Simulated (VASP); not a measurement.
# Ta5As4 (I4/m) in VASP: single point with r2SCAN

Aim: the single point of Ta5As4 with r2SCAN.

Everything below comes from runs of VASP 6.6.1. Logs are shortened: lines on timing, memory, paths and dates and some standing lists are left out, and cuts for length are marked.

### Step 1. The cell of the first run

It takes space group I4/m (No. 87, tetragonal). The conventional cell has a = 9.833 Å, b = 9.833 Å, c = 3.448 Å, α = 90.00°, β = 90.00°, γ = 90.00°. Within 3.7 Å of Ta (site symmetry 4/m) lie 4 As at 2.83 Å and 10 Ta at 2.88 to 3.45 Å. Ta (site symmetry m) has 5 As at 2.63 to 2.67 Å and 8 Ta at 2.88 to 3.45 Å within 3.5 Å. Within 3.6 Å of As (site symmetry m) lie 6 Ta at 2.63 to 2.83 Å and 6 As at 3.45 to 3.56 Å.

### Step 2. Single point, r2SCAN

POSCAR reads:

```
Ta5As4
1.0
   -4.9163524619      4.9163524619      1.7240839382
    4.9163524619     -4.9163524619      1.7240839382
    4.9163524619      4.9163524619     -1.7240839382
Ta As
5 4
Direct
    0.0000000000      0.0000000000      0.0000000000
    0.6314819216      0.3054625939      0.9369445154
    0.6945374061      0.6314819216      0.3260193277
    0.3685180784      0.6945374061      0.0630554846
    0.3054625939      0.3685180784      0.6739806723
    0.7173458367      0.0525081887      0.7698540254
    0.9474918113      0.7173458367      0.6648376480
    0.2826541633      0.9474918113      0.2301459746
    0.0525081887      0.2826541633      0.3351623520
```

INCAR.step1 reads:

```
ALGO = Normal
EDIFF = 1E-4
ENCUT = 520
GGA = PE
ISMEAR = 0
KPAR = 4
LASPH = True
LCHARG = False
LREAL = False
LWAVE = True
NBANDS = 48
NELM = 60
PREC = Accurate
SIGMA = 0.1
```

INCAR.step2 reads:

```
ALGO = Normal
EDIFF = 1E-6
ENCUT = 520
ISIF = 2
ISMEAR = 0
ISTART = 1
KPAR = 4
LASPH = True
LCHARG = False
LMIXTAU = True
LREAL = False
LWAVE = False
METAGGA = R2SCAN
NBANDS = 48
NELM = 60
PREC = Accurate
SIGMA = 0.1
```

KPOINTS reads:

```
k-points
0
Gamma
  12 12 12
```

Potentials or basis: VASP PAW PBE potentials, release 64 (Ta_pv, As).

The run is started by

```
$ cat potpaw_PBE.64/Ta_pv/POTCAR potpaw_PBE.64/As/POTCAR > POTCAR
$ cp INCAR.step1 INCAR
$ mpirun -np 4 vasp_std > vasp.out
$ cp INCAR.step2 INCAR
$ mpirun -np 4 vasp_std > vasp.out
```

OUTCAR:

```text
EDIFF = 1E-6
   ENCUT = 520
   ISIF = 2
   ISMEAR = 0
   ISTART = 1
   LASPH = True
   LREAL = False
   METAGGA = R2SCAN
   NELM = 60
   PREC = Accurate

 ion  position               nearest neighbor table
   1  0.000  0.000  0.000-   7 2.83   9 2.83   8 2.83   6 2.83   3 2.88   5 2.88   5 2.88   3 2.88
                             2 2.88   4 2.88   4 2.88   2 2.88
   2  0.631  0.305  0.937-   6 2.63   7 2.65   7 2.65   8 2.67   8 2.67   1 2.88   1 2.88   4 3.10
                             4 3.10   5 3.27   3 3.27
   3  0.695  0.631  0.326-   7 2.63   8 2.65   8 2.65   9 2.67   9 2.67   1 2.88   1 2.88   5 3.10
                             5 3.10   4 3.27   2 3.27
   4  0.369  0.695  0.063-   8 2.63   9 2.65   9 2.65   6 2.67   6 2.67   1 2.88   1 2.88   2 3.10
                             2 3.10   3 3.27   5 3.27
   5  0.305  0.369  0.674-   9 2.63   6 2.65   6 2.65   7 2.67   7 2.67   1 2.88   1 2.88   3 3.10
                             3 3.10   2 3.27   4 3.27
   6  0.717  0.053  0.770-   2 2.63   5 2.65   5 2.65   4 2.67   4 2.67   1 2.83
   7  0.947  0.717  0.665-   3 2.63   2 2.65   2 2.65   5 2.67   5 2.67   1 2.83
   8  0.283  0.947  0.230-   4 2.63   3 2.65   3 2.65   2 2.67   2 2.67   1 2.83
   9  0.053  0.283  0.335-   5 2.63   4 2.65   4 2.65   3 2.67   3 2.67   1 2.83

  LATTYP: Found a body centered tetragonal cell.
 ALAT       =     9.8327049238
 C/A-ratio  =     0.3506835508

  Lattice vectors:

 A1 = (  -4.9163524619,   4.9163524619,   1.7240839382)
 A2 = (   4.9163524619,  -4.9163524619,   1.7240839382)
 A3 = (   4.9163524619,   4.9163524619,  -1.7240839382)

Analysis of symmetry for initial positions (statically):
=====================================================================
 Subroutine PRICEL returns:
 Original cell was already a primitive cell.

 Routine SETGRP: Setting up the symmetry group for a
 body centered tetragonal supercell.

 Subroutine GETGRP returns: Found  8 space group operations
 (whereof  8 operations were pure point group operations)
 out of a pool of 16 trial point group operations.

The static configuration has the point symmetry C_4h.

Analysis of symmetry for dynamics (positions and initial velocities):
=====================================================================
 Subroutine PRICEL returns:
 Original cell was already a primitive cell.

 Routine SETGRP: Setting up the symmetry group for a
 body centered tetragonal supercell.

 Subroutine GETGRP returns: Found  8 space group operations
 (whereof  8 operations were pure point group operations)
[... 125 lines left out ...]
   TEBEG  =    0.0;   TEEND  =   0.0 temperature during run
   PSTRESS=    0.0 pullay stress
   NELECT =      75.0000    total number of electrons
   NUPDOWN=      -1.0000    fix difference up-down
   EMIN   =  10.00;   EMAX   =-10.00  energy-range for DOS
   EFERMI =   0.00;   METHOD = LEGACY
   ISMEAR =     0;   SIGMA  =   0.10  broadening in eV -4-tet -1-fermi 0-gaus
   EFERMI_NEDOS =   21; number of points for ismear=-14 and -15
   IALGO  =     38    algorithm
   IMIX   =      4    mixing-type and parameters
     AMIX     =   0.40;   BMIX     =  1.00
     AMIX_MAG =   1.60;   BMIX_MAG =  1.00
  volume/ion in A,a.u.               =      18.52       124.99
  Fermi-wavevector in a.u.,A,eV,Ry     =   1.254470  2.370605 21.411436  1.573696
  Thomas-Fermi vector in A             =   2.388274
   LORBIT       =      0    0 simple, 1 ext, 2 COOP (PROOUT), +10 PAW based schemes
   METAGGA = R2SCAN    functional components
   LHFCALC =     F    Hartree Fock is set to
   AEXX    =    0.0000 exact exchange contribution
   IVDW    =     0    specifies the selected vdW correction
   LEPSILON=     F    determine dielectric tensor
   LRPA    =     F    only Hartree local field effects (RPA)
 non-spin polarized calculation
 Gauss-broadening in eV      SIGMA  =   0.10
  energy-cutoff  :      520.00
  volume of cell :      166.69
 maximum number of plane-waves:      4547
 NGX is ok and might be reduce to    54

 number of electron      75.0000006 magnetization

 Free energy of the ion-electron system (eV)
  ---------------------------------------------------
  ext. energy  EPLUGINS =         0.00000000
  ---------------------------------------------------
  free energy    TOTEN  =      -307.03953185 eV

  energy without entropy =     -307.02665438  energy(sigma->0) =     -307.03309312

 E-fermi :   5.8437     XC(G=0): -12.3801

 val. band max:        5.8420188510   @ k =  -0.1667  -0.1667   0.0833
 cond. band min:       5.8437104857   @ k =  -0.2500   0.2500   0.1667
 fundamental gap:      0.0016916347
 Fermi energy:         5.8436736606

 k-point     1 :       0.0000    0.0000    0.0000
  band No.  band energies     occupation
      1     -30.0560      2.00000
      2     -30.0304      2.00000
      3     -30.0304      2.00000
      4     -29.9574      2.00000
      5     -29.8360      2.00000
      6     -29.8360      2.00000
[... 1213 lines left out ...]
     47       9.1821      0.00000
     48       9.2841      0.00000

 [... further k-points ...]

------------------------ aborting loop because EDIFF is reached ----------------------------------------

  FORCE on cell =-STRESS in cart. coord.  units (eV):
  Direction    XX          YY          ZZ          XY          YZ          ZX
  --------------------------------------------------------------------------------------
  -------------------------------------------------------------------------------------
  Total        0.5347200      0.5347200      0.4893912     -0.0000037      0.0000000      0.0000000
  in kB        5.1396390      5.1396390      4.7039456     -0.0000357      0.0000000      0.0000000
  external PRESSURE =       4.9944079 kB  Pullay stress =       0.0000000 kB

 VOLUME and BASIS-vectors are now :
 -----------------------------------------------------------------------------
  energy-cutoff  :      520.00
  volume of cell :      166.69
      direct lattice vectors                 reciprocal lattice vectors
    -4.916352462  4.916352462  1.724083938     0.000000000  0.101701415  0.290009082
     4.916352462 -4.916352462  1.724083938     0.101701415  0.000000000  0.290009082
     4.916352462  4.916352462 -1.724083938     0.101701415  0.101701415  0.000000000

 POSITION                                       TOTAL-FORCE (eV/Angst)
 -----------------------------------------------------------------------------------
      0.00000      0.00000      0.00000         0.000000      0.000000      0.000000
      3.00352      6.20918      0.00000        -0.015531     -0.002354     -0.000000
      1.29282      1.91283      1.72408        -0.002354      0.015531      0.000000
      1.91283     -1.29282      1.72408         0.015531      0.002354      0.000000
      3.62353      3.00352      0.00000         0.002354     -0.015531     -0.000000
      0.51630      7.05345      0.00000        -0.007466     -0.046996      0.000000
      2.13710      4.40005      1.72408        -0.046996      0.007466      0.000000
      4.40005     -2.13710      1.72408         0.007466      0.046996      0.000000
      2.77925      0.51630      0.00000         0.046996     -0.007466     -0.000000
 -----------------------------------------------------------------------------------
    total drift:                                0.000000      0.000000      0.000000

  FREE ENERGIE OF THE ION-ELECTRON SYSTEM (eV)
  ---------------------------------------------------
  free  energy   TOTEN  =      -307.0395318530 eV

  energy  without entropy=     -307.0266543805  energy(sigma->0) =     -307.03309312
```

OUTCAR.step1:

```text
EDIFF = 1E-4
   ENCUT = 520
   GGA = PE
   ISMEAR = 0
[... 1479 lines left out ...]
      0.51630      7.05345      0.00000        -0.070810     -0.303495     -0.000000
      2.13710      4.40005      1.72408        -0.303495      0.070810     -0.000000
      4.40005     -2.13710      1.72408         0.070810      0.303495      0.000000
      2.77925      0.51630      0.00000         0.303495     -0.070810      0.000000
 -----------------------------------------------------------------------------------
    total drift:                                0.000000      0.000000      0.000000

  FREE ENERGIE OF THE ION-ELECTRON SYSTEM (eV)
  ---------------------------------------------------
  free  energy   TOTEN  =       -82.3736049578 eV

  energy  without entropy=      -82.3590935619  energy(sigma->0) =      -82.36634926
```

OSZICAR.step1:

```text
N       E                     dE             d eps       ncg     rms          rms(c)
DAV:   1     0.664178605338E+03    0.66418E+03   -0.38735E+04 23752   0.150E+03
DAV:   2    -0.491353495642E+02   -0.71331E+03   -0.69431E+03 26376   0.417E+02
DAV:   3    -0.849238460579E+02   -0.35788E+02   -0.34912E+02 29256   0.817E+01
DAV:   4    -0.858263554128E+02   -0.90251E+00   -0.89410E+00 29208   0.121E+01
DAV:   5    -0.858466079132E+02   -0.20253E-01   -0.20222E-01 29168   0.162E+00    0.333E+01
DAV:   6    -0.829670032957E+02    0.28796E+01   -0.91097E+00 30280   0.154E+01    0.158E+01
DAV:   7    -0.825302188209E+02    0.43678E+00   -0.35268E+00 29792   0.883E+00    0.412E+00
DAV:   8    -0.823763201008E+02    0.15390E+00   -0.11556E+00 30712   0.591E+00    0.112E+00
DAV:   9    -0.823737906913E+02    0.25294E-02   -0.92026E-02 28424   0.145E+00    0.484E-01
DAV:  10    -0.823733742325E+02    0.41646E-03   -0.87937E-03 30824   0.428E-01    0.218E-01
DAV:  11    -0.823735384125E+02   -0.16418E-03   -0.18694E-03 29784   0.251E-01    0.645E-02
DAV:  12    -0.823736049578E+02   -0.66545E-04   -0.20833E-04 19976   0.839E-02
   1 F= -.82373605E+02 E0= -.82366349E+02  d E =-.145114E-01
```

Wall time 83 min (4 MPI ranks of Intel Xeon Platinum 8259CL at 2.50GHz (Skylake/Cascade Lake), shared host); peak memory 1.5 GiB.

What came out:

```
Free energy            : -307.0395 eV
Pressure               : 0.5 GPa
Largest force          : 0.048 eV/Å
Band gap on the k mesh : zero (an odd number of electrons rules out a gap without spin polarisation)
```

Forces on the atoms (eV/Å):
```
Ta   0.000  0.000  0.000
Ta  -0.016 -0.002  0.000
Ta  -0.002  0.016  0.000
Ta   0.016  0.002  0.000
Ta   0.002 -0.016  0.000
As  -0.007 -0.047  0.000
As  -0.047  0.007  0.000
As   0.007  0.047  0.000
As   0.047 -0.007  0.000
```

Caveat: the PAW data sets were made with another functional, which shifts forces and pressure a little; spin-orbit coupling is left out, which moves the levels of the heavy elements; an odd number of electrons without spin polarisation forces a metal; a magnetic or distorted state may lie lower.
